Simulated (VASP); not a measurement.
# Ga2Te2Pd (P-3m1) in VASP: single point with PBE

Aim: the single point of Ga2Te2Pd with PBE.

All numbers are computed with VASP 6.6.1; they aren't measurements. Logs are shortened: lines on timing, memory, paths and dates and some standing lists are left out, and cuts for length are marked.

## Step 1: The cell of the first run

Symmetry: P-3m1, No. 164, trigonal system. The conventional cell has a = 4.519 Å, b = 4.519 Å, c = 7.098 Å, α = 90.00°, β = 90.00°, γ = 120.00°. Within 4.0 Å of Ga (site symmetry 3m) lie 5 Te at 2.88 to 3.91 Å and 3 Ga at 3.27 Å and 3 Pd at 3.66 Å. Te (site symmetry 3m) has 5 Ga at 2.88 to 3.91 Å and 3 Pd at 2.94 Å and 3 Te at 3.75 Å within 4.0 Å. Within 3.9 Å of Pd (site symmetry -3m) lie 6 Te at 2.94 Å and 6 Ga at 3.66 Å.

The cell was generated, and may not be a known phase.

## Step 2: Single point, PBE

The input, INCAR:

```
  PREC = Accurate
  ENCUT = 500
  EDIFF = 1E-6
  ISMEAR = 0
  SIGMA = 0.2
  LREAL = F
  LASPH = T
  NELM = 120
  ALGO = Normal
  ISIF = 2
  LWAVE = F
  LCHARG = F
  GGA = PE
  NBANDS = 32
  GGA_COMPAT = F
```

The input, KPOINTS:

```
Automatic mesh
0
Gamma
  4 4 2
```

The input, POSCAR:

```
Ga2Te2Pd
1.0
    4.5190188704      0.0000000000      0.0000000000
   -2.2595094352      3.9135851419      0.0000000000
    0.0000000000      0.0000000000      7.0975852358
Ga Te Pd
2 2 1
Direct
    0.3333333333      0.6666666667      0.6393592992
    0.6666666667      0.3333333333      0.3606407008
    0.3333333333      0.6666666667      0.1899295642
    0.6666666667      0.3333333333      0.8100704358
    0.0000000000      0.0000000000      0.0000000000
```

Potentials or basis: VASP PAW PBE potentials, release 64 (Ga_d, Te, Pd).

Started as:

```console
$ cat potpaw_PBE.64/Ga_d/POTCAR potpaw_PBE.64/Te/POTCAR potpaw_PBE.64/Pd/POTCAR > POTCAR
$ mpirun -np 1 vasp_std > vasp.out
```

OUTCAR:

```text
PREC = Accurate
   ENCUT = 500
   EDIFF = 1E-6
   ISMEAR = 0
   LREAL = F
   LASPH = T
   NELM = 120
   ISIF = 2
   GGA = PE

 ion  position               nearest neighbor table
   1  0.333  0.667  0.639-   4 2.88   4 2.88   4 2.88   3 3.19
   2  0.667  0.333  0.361-   3 2.88   3 2.88   3 2.88   4 3.19
   3  0.333  0.667  0.190-   2 2.88   2 2.88   2 2.88   5 2.94   5 2.94   5 2.94   1 3.19
   4  0.667  0.333  0.810-   1 2.88   1 2.88   1 2.88   5 2.94   5 2.94   5 2.94   2 3.19
   5  0.000  0.000  0.000-   3 2.94   4 2.94   3 2.94   4 2.94   4 2.94   3 2.94

  LATTYP: Found a hexagonal cell.
 ALAT       =     4.5190188704
 C/A-ratio  =     1.5706031418

  Lattice vectors:

 A1 = (   4.5190188704,   0.0000000000,   0.0000000000)
 A2 = (  -2.2595094352,   3.9135851419,   0.0000000000)
 A3 = (   0.0000000000,   0.0000000000,   7.0975852358)

Analysis of symmetry for initial positions (statically):
=====================================================================
 Subroutine PRICEL returns:
 Original cell was already a primitive cell.

 Routine SETGRP: Setting up the symmetry group for a
 hexagonal supercell.

 Subroutine GETGRP returns: Found 12 space group operations
 (whereof 12 operations were pure point group operations)
 out of a pool of 24 trial point group operations.

The static configuration has the point symmetry D_3d.

Analysis of symmetry for dynamics (positions and initial velocities):
=====================================================================
 Subroutine PRICEL returns:
 Original cell was already a primitive cell.

 Routine SETGRP: Setting up the symmetry group for a
 hexagonal supercell.

 Subroutine GETGRP returns: Found 12 space group operations
 (whereof 12 operations were pure point group operations)
 out of a pool of 24 trial point group operations.

The dynamic configuration has the point symmetry D_3d.

 Subroutine INISYM returns: Found 12 space group operations
 (whereof 12 operations are pure point group operations),
 and found     1 'primitive' translations

----------------------------------------------------------------------------------------

                                     Primitive cell

  volume of cell :     125.5248

  direct lattice vectors                    reciprocal lattice vectors
     4.519018870  0.000000000  0.000000000     0.221286972  0.127760093  0.000000000
    -2.259509435  3.913585142  0.000000000     0.000000000  0.255520185  0.000000000
     0.000000000  0.000000000  7.097585236     0.000000000  0.000000000  0.140892989

  length of vectors
     4.519018870  4.519018870  7.097585236     0.255520185  0.255520185  0.140892989

  position of ions in fractional coordinates (direct lattice)
     0.333333333  0.666666667  0.639359299
     0.666666667  0.333333333  0.360640701
     0.333333333  0.666666667  0.189929564
     0.666666667  0.333333333  0.810070436
     0.000000000  0.000000000  0.000000000

  ion indices of the primitive-cell ions
   primitive index   ion index
                 1           1
                 2           2
                 3           3
                 4           4
                 5           5

----------------------------------------------------------------------------------------

 KPOINTS: Automatic mesh

Automatic generation of k-mesh.
 Grid dimensions read from file:
 generate k-points for:    4    4    2

 Generating k-lattice:

  Cartesian coordinates                     Fractional coordinates (reciprocal lattice)
     0.055321743  0.031940023  0.000000000     0.250000000 -0.000000000  0.000000000
     0.000000000  0.063880046  0.000000000     0.000000000  0.250000000  0.000000000
     0.000000000  0.000000000  0.070446495     0.000000000  0.000000000  0.500000000

  Length of vectors
     0.063880046  0.063880046  0.070446495

  Shift w.r.t. Gamma in fractional coordinates (k-lattice)
     0.000000000  0.000000000  0.000000000

 Subroutine IBZKPT returns following result:
 ===========================================

 Found      8 irreducible k-points:

 Following reciprocal coordinates:
            Coordinates               Weight
  0.000000  0.000000  0.000000      1.000000
  0.250000 -0.000000  0.000000      6.000000
  0.500000 -0.000000  0.000000      3.000000
  0.250000  0.250000  0.000000      6.000000
  0.000000  0.000000  0.500000      1.000000
  0.250000 -0.000000  0.500000      6.000000
  0.500000 -0.000000  0.500000      3.000000
  0.250000  0.250000  0.500000      6.000000
   k-points           NKPTS =      8   k-points in BZ     NKDIM =      8   number of bands    NBANDS=     32
   number of dos      NEDOS =    301   number of ions     NIONS =      5
   total plane-waves  NPLWV =  69984
   dimension x,y,z NGX =    36 NGY =   36 NGZ =   54
   dimension x,y,z NGXF=    72 NGYF=   72 NGZF=  108
   ions per type =               2   2   1
   NGX,Y,Z   is equivalent  to a cutoff of  13.24, 13.24, 12.65 a.u.
   NGXF,Y,Z  is equivalent  to a cutoff of  26.49, 26.49, 25.30 a.u.
 SYSTEM =  unknown system
   PREC   = accura    normal or accurate (medium, high low for compatibility)
   ISTART =      0    job   : 0-new  1-cont  2-samecut
   ICHARG =      2    charge: 1-file 2-atom 10-const
   ISPIN  =      1    spin polarized calculation?
   LNONCOLLINEAR =      F non collinear calculations
   LSORBIT =      F    spin-orbit coupling
   LASPH  =      T    aspherical Exc in radial PAW
   ENCUT  =  500.0 eV  36.75 Ry    6.06 a.u.   8.24  8.24 12.94*2*pi/ulx,y,z
   NELM   =    120;   NELMIN=  2; NELMDL= -5     # of ELM steps
   EDIFF  = 0.1E-05   stopping-criterion for ELM
   LREAL  =      F    real-space projection
   EDIFFG = 0.1E-04   stopping-criterion for IOM
   NSW    =      0    number of steps for IOM
   IBRION =     -1    ionic relax: 0-MD 1-quasi-New 2-CG
   NFREE  =      0    steps in history (QN), initial steepest desc. (CG)
   ISIF   =      2    stress and relaxation
   ISYM   =      2    0-nonsym 1-usesym 2-fastsym
   POTIM  = 0.5000    time-step for ionic-motion
   TEBEG  =    0.0;   TEEND  =   0.0 temperature during run
   PSTRESS=    0.0 pullay stress
   NELECT =      48.0000    total number of electrons
   NUPDOWN=      -1.0000    fix difference up-down
   EMIN   =  10.00;   EMAX   =-10.00  energy-range for DOS
   EFERMI =   0.00;   METHOD = LEGACY
   ISMEAR =     0;   SIGMA  =   0.20  broadening in eV -4-tet -1-fermi 0-gaus
   EFERMI_NEDOS =   21; number of points for ismear=-14 and -15
   IALGO  =     38    algorithm
   IMIX   =      4    mixing-type and parameters
     AMIX     =   0.40;   BMIX     =  1.00
     AMIX_MAG =   1.60;   BMIX_MAG =  1.00
  volume/ion in A,a.u.               =      25.10       169.42
  Fermi-wavevector in a.u.,A,eV,Ry     =   1.188262  2.245489 19.210958  1.411966
  Thomas-Fermi vector in A             =   2.324395
   LORBIT       =      0    0 simple, 1 ext, 2 COOP (PROOUT), +10 PAW based schemes
   GGA     = PE    functional components
   LHFCALC =     F    Hartree Fock is set to
   AEXX    =    0.0000 exact exchange contribution
   IVDW    =     0    specifies the selected vdW correction
   LEPSILON=     F    determine dielectric tensor
   LRPA    =     F    only Hartree local field effects (RPA)
 non-spin polarized calculation
 Gauss-broadening in eV      SIGMA  =   0.20
  energy-cutoff  :      500.00
  volume of cell :      125.52
 maximum number of plane-waves:      3223
 NGX is ok and might be reduce to    36

 number of electron      47.9999979 magnetization

 Free energy of the ion-electron system (eV)
  ---------------------------------------------------
  ext. energy  EPLUGINS =         0.00000000
  ---------------------------------------------------
  free energy    TOTEN  =       -17.66575721 eV

  energy without entropy =      -17.63385803  energy(sigma->0) =      -17.64980762

 E-fermi :   6.1634     XC(G=0):  -9.9446

 val. band max:        6.1201718201   @ k =   0.0000   0.0000   0.5000
 cond. band min:       6.2294211552   @ k =   0.5000  -0.0000   0.0000
 fundamental gap:      0.1092493352
 Fermi energy:         6.1634344269

 k-point     1 :       0.0000    0.0000    0.0000
  band No.  band energies     occupation
      1      -8.8968      2.00000
      2      -8.8850      2.00000
      3      -8.8850      2.00000
      4      -8.8798      2.00000
      5      -8.8798      2.00000
      6      -8.8404      2.00000
[... 24 lines left out ...]
     31       9.8863      0.00000
     32      10.5808      0.00000

 k-point     2 :       0.2500   -0.0000    0.0000
  band No.  band energies     occupation
      1      -8.9041      2.00000
      2      -8.8861      2.00000
      3      -8.8842      2.00000
      4      -8.8770      2.00000
      5      -8.8710      2.00000
      6      -8.8435      2.00000
[... 24 lines left out ...]
     31      10.6956      0.00000
     32      10.9587      0.00000

 k-point     3 :       0.5000   -0.0000    0.0000
  band No.  band energies     occupation
      1      -8.9182      2.00000
      2      -8.8846      2.00000
      3      -8.8842      2.00000
      4      -8.8633      2.00000
      5      -8.8553      2.00000
      6      -8.8497      2.00000
[... 24 lines left out ...]
     31      12.4028      0.00000
     32      12.9500      0.00000

 k-point     4 :       0.2500    0.2500    0.0000
  band No.  band energies     occupation
      1      -8.9063      2.00000
      2      -8.8996      2.00000
      3      -8.8855      2.00000
      4      -8.8621      2.00000
      5      -8.8542      2.00000
      6      -8.8519      2.00000
[... 24 lines left out ...]
     31      11.9190      0.00000
     32      11.9489      0.00000

 k-point     5 :       0.0000    0.0000    0.5000
  band No.  band energies     occupation
      1      -8.8954      2.00000
      2      -8.8848      2.00000
      3      -8.8848      2.00000
      4      -8.8804      2.00000
      5      -8.8804      2.00000
      6      -8.8400      2.00000
[... 24 lines left out ...]
     31       9.7454      0.00000
     32      11.5187      0.00000

 k-point     6 :       0.2500   -0.0000    0.5000
  band No.  band energies     occupation
      1      -8.9023      2.00000
      2      -8.8842      2.00000
      3      -8.8840      2.00000
      4      -8.8775      2.00000
      5      -8.8714      2.00000
      6      -8.8446      2.00000
[... 24 lines left out ...]
     31      10.5649      0.00000
     32      11.7473      0.00000

 k-point     7 :       0.5000   -0.0000    0.5000
  band No.  band energies     occupation
      1      -8.9160      2.00000
      2      -8.8840      2.00000
      3      -8.8818      2.00000
      4      -8.8637      2.00000
      5      -8.8558      2.00000
      6      -8.8496      2.00000
[... 24 lines left out ...]
     31      11.4262      0.00000
     32      12.4954      0.00000

 k-point     8 :       0.2500    0.2500    0.5000
  band No.  band energies     occupation
      1      -8.9041      2.00000
      2      -8.8968      2.00000
      3      -8.8848      2.00000
      4      -8.8630      2.00000
      5      -8.8538      2.00000
      6      -8.8524      2.00000
[... 24 lines left out ...]
     31      10.6145      0.00000
     32      12.8912      0.00000

------------------------ aborting loop because EDIFF is reached ----------------------------------------

  FORCE on cell =-STRESS in cart. coord.  units (eV):
  Direction    XX          YY          ZZ          XY          YZ          ZX
  --------------------------------------------------------------------------------------
  -------------------------------------------------------------------------------------
  Total        0.0100051      0.0100051     -0.0287514      0.0000000      0.0000000     -0.0000000
  in kB        0.1277038      0.1277038     -0.3669778      0.0000000      0.0000000     -0.0000000
  external PRESSURE =      -0.0371901 kB  Pullay stress =       0.0000000 kB

 VOLUME and BASIS-vectors are now :
 -----------------------------------------------------------------------------
  energy-cutoff  :      500.00
  volume of cell :      125.52
      direct lattice vectors                 reciprocal lattice vectors
     4.519018870  0.000000000  0.000000000     0.221286972  0.127760093  0.000000000
    -2.259509435  3.913585142  0.000000000     0.000000000  0.255520185  0.000000000
     0.000000000  0.000000000  7.097585236     0.000000000  0.000000000  0.140892989

 POSITION                                       TOTAL-FORCE (eV/Angst)
 -----------------------------------------------------------------------------------
     -0.00000      2.60906      4.53791        -0.000000      0.000000      0.027154
      2.25951      1.30453      2.55968         0.000000      0.000000     -0.027154
     -0.00000      2.60906      1.34804         0.000000     -0.000000     -0.068736
      2.25951      1.30453      5.74954        -0.000000      0.000000      0.068736
      0.00000      0.00000      0.00000        -0.000000      0.000000      0.000000
 -----------------------------------------------------------------------------------
    total drift:                                0.000000     -0.000000      0.000000

  FREE ENERGIE OF THE ION-ELECTRON SYSTEM (eV)
  ---------------------------------------------------
  free  energy   TOTEN  =       -17.6657572081 eV

  energy  without entropy=      -17.6338580342  energy(sigma->0) =      -17.64980762
```

Run time: 64 s. Hardware: 1 thread of Intel Xeon 8481C, shared host; peak memory 0.26 GiB.

What came out:

| Quantity | Value |
| --- | --- |
| Free energy | -17.6658 eV |
| Pressure | 0.0 GPa |
| Largest force | 0.069 eV/Å |
| Band gap on the k mesh | zero (bands 24 and 25 overlap by 1.09 eV) |

Forces on the atoms (eV/Å):
```
Ga   0.000  0.000  0.027
Ga   0.000  0.000 -0.027
Te   0.000  0.000 -0.069
Te   0.000  0.000  0.069
Pd   0.000  0.000  0.000
```

Levels at points of the mesh, in eV from the Fermi level:
```csv
k point,band 20,band 21,band 22,band 23,band 24,band 25,band 26,band 27,band 28,band 29
"(0.00, 0.00, 0.00)",-1.71,-1.71,-1.33,-0.71,-0.68,-0.68,2.04,2.08,2.08,3.04
"(0.50, 0.00, 0.00)",-2.17,-2.10,-1.94,-0.47,-0.33,0.07,1.74,2.22,2.69,3.59
"(0.00, 0.00, 0.50)",-2.11,-2.11,-1.54,-0.12,-0.12,-0.04,1.52,1.60,1.60,3.16
"(0.50, 0.00, 0.50)",-2.19,-2.10,-1.74,-1.19,-1.06,-0.48,0.28,1.77,3.67,4.58
```

Caveat: the k points lie up to 0.44 Å⁻¹ apart, too coarse for converged energies and pressures of a metal; spin-orbit coupling is left out, which moves the levels of the heavy elements.

The gap in the log of VASP goes by the Fermi energy; the results here count the filled bands.